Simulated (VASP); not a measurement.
Set up this calculation in VASP 6.6.1, as the native input.

| Item | Value |
| --- | --- |
| Task | electric field gradients |
| Functional | PBE |
| Potentials or basis | VASP PAW PBE potentials, release 64 (C, Cd) |
| Cutoff | 520 eV |
| k mesh | 10 × 10 × 10 |
| Occupations | fermi-dirac, width 0.03 eV |
| Spin | no spin polarisation |
| Dipole correction | no |
| Further INCAR settings | ALGO = Normal; EDIFF = 1e-08; NBANDS = 21 |

The structure of Cd2C (fluorite type) lies in POSCAR:

```
Cd2C
1.0
    0.0000000000      2.9436491089      2.9436491089
    2.9436491089      0.0000000000      2.9436491089
    2.9436491089      2.9436491089      0.0000000000
C Cd
1 2
Direct
    0.0000000000      0.0000000000      0.0000000000
    0.2500000000      0.2500000000      0.2500000000
    0.7500000000      0.7500000000      0.7500000000
```

These files were run (other wordings do the same):

INCAR

```
SYSTEM = Cd2C
  PREC = Accurate
  ENCUT = 520
  EDIFF = 1E-8
  ISMEAR = -1
  SIGMA = 0.03
  LREAL = .FALSE.
  LASPH = .TRUE.
  NELM = 120
  ALGO = Normal
  ISIF = 2
  LWAVE = .FALSE.
  LCHARG = .FALSE.
  GGA = PE
  LEFG = .TRUE.
  NBANDS = 21
  GGA_COMPAT = .FALSE.
```

KPOINTS

```
Automatic mesh
0
G
  10 10 10
  0 0 0
```

Potentials or basis: VASP PAW PBE potentials, release 64 (C, Cd).

Command:

```console
$ cat potpaw_PBE.64/C/POTCAR potpaw_PBE.64/Cd/POTCAR > POTCAR
$ mpirun -np 1 vasp_std > vasp.out
```

Results of the run:

```
Pressure                                : 0.7 GPa
Band gap on the k mesh                  : zero (bands 14 and 15 overlap by 0.54 eV)
Largest electric field gradient by atom : under 0.05 V/Å² on every atom
```

It took 76 s on 1 thread of Intel Xeon 8481C (shared host), peak memory 0.2 GiB.
